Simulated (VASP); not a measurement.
A run of VASP 6.6.1:

INCAR

```
  PREC = Accurate
  ENCUT = 520
  EDIFF = 1E-6
  ISMEAR = -1
  SIGMA = 0.05
  LREAL = Auto
  LASPH = T
  NELM = 100
  ALGO = Normal
  ISIF = 2
  LWAVE = F
  LCHARG = F
  GGA = PS
  IVDW = 12
  NBANDS = 56
```

KPOINTS

```
regular mesh
0
Gamma
  4 4 1
```

Contents of POSCAR:

```
Be5Se2S3
1.0
    2.5644110000      2.5644110000      0.0000000000
   -2.5644110000      2.5644110000      0.0000000000
    0.0000000000      0.0000000000     24.1172790000
Be S Se
10 6 4
Direct
    0.0117140000      0.0014350000      0.0022210000
    0.9956440000      0.9687740000      0.1889690000
    0.9417320000      0.9976490000      0.3791140000
    0.9739260000      0.0107410000      0.5783580000
    0.9982710000      0.0013130000      0.7831660000
    0.5083380000      0.5198420000      0.0967870000
    0.4881290000      0.4695720000      0.2910500000
    0.5128720000      0.4905970000      0.4828380000
    0.5050920000      0.4958710000      0.6837680000
    0.4812320000      0.5174120000      0.8975860000
    0.4968140000      0.9881160000      0.0438970000
    0.4665170000      0.9960250000      0.2397250000
    0.5092550000      0.0140810000      0.4325690000
    0.9697880000      0.5128100000      0.1465360000
    0.9805680000      0.4995340000      0.3374360000
    0.9725710000      0.4515330000      0.5314400000
    0.4959040000      0.0300130000      0.6259950000
    0.5163880000      0.9861890000      0.8395840000
    0.0104850000      0.4919140000      0.7314120000
    0.9814870000      0.4736300000      0.9422870000
```

Potentials or basis: VASP PAW PBE potentials, release 64 (Be, S, Se).

The run is started by

```console
$ cat potpaw_PBE.64/Be/POTCAR potpaw_PBE.64/S/POTCAR potpaw_PBE.64/Se/POTCAR > POTCAR
$ mpirun -np 1 vasp_std > vasp.out
```

Hardware: 1 thread of Intel Xeon 8259CL (shared host).

Task: How long does it take, and how much memory?

Result: Wall time 12 min on 1 thread of Intel Xeon 8259CL (shared host), peak memory 0.38 GiB. Counts: scf iterations 17, k points 10.
